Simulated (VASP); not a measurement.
## Sb: elastic constants with PBEsol

Sb:

```
Sb
1.0
     2.25693    1.30304    3.93722
    -2.25693    1.30304    3.93722
     0.00000   -2.60608    3.93722
Sb
2
Direct
  0.77203 0.77203 0.77203
  0.22797 0.22797 0.22797
```

```
Program                   : VASP 6.6.1
Task                      : elastic constants
Functional                : PBEsol
Potentials or basis       : VASP PAW PBE potentials, release 64 (Sb)
Cutoff                    : 500 eV
k mesh                    : 6 × 6 × 6
Occupations               : methfessel-paxton, width 0.1 eV
Spin                      : no spin polarisation
Dipole correction         : no
Ions in elastic constants : relaxed
Further INCAR settings    : ALGO = Normal; EDIFF = 1e-08; IBRION = 6; POTIM = 0.015; NSW = 1; ISIF = 3
```

The voigt bulk modulus is 23 GPa. The highest phonon frequency at Γ is 148 cm⁻¹.

Phonon frequencies in cm⁻¹ (negative: imaginary):
```
              q point        frequencies
(0.000, 0.000, 0.000)  0 0 0 108 108 148
```

Elastic tensor in Voigt notation (GPa, in the Cartesian axes of the cell as first typed):
```
62 15  8 -7  0  0
15 62  8  7  0  0
 8  8 21  0  0  0
-7  7  0 13  0  0
 0  0  0  0 13 -7
 0  0  0  0 -7 24
```

Clamped-ion elastic tensor (GPa):
```
 73  19  19 -15   0   0
 19  73  19  15   0   0
 19  19  39   0   0   0
-15  15   0  33   0   0
  0   0   0   0  33 -15
  0   0   0   0 -15  27
```

It took 3.6 min on 1 thread of AMD EPYC 9R45 (Zen 5), on a shared host, peak memory 0.25 GiB.

Pressure term: the pressures along x, y and z are −5.2, −5.2 and −3.3 GPa, from OUTCAR's first "in kB" line. With IBRION = 6, VASP's tables follow a convention in which the nine constants of the upper-left block (C11, C12, …, C33) lack the cell's pressure, while stability, moduli and sound speeds follow from the slopes of stress against strain, which include it. So each of those nine had the mean of the pressures along its two axes added, and the others, such as C44, are unchanged. For a stress that isn't hydrostatic this is approximate, and the constants may still be off by about 1.9 GPa. That makes C11 62 GPa in place of 68, and the Voigt bulk modulus 23 GPa in place of 28.

Caveat: the cell is under stress, which shifts elastic constants; the PAW data sets were made with another functional, which shifts forces and pressure a little.
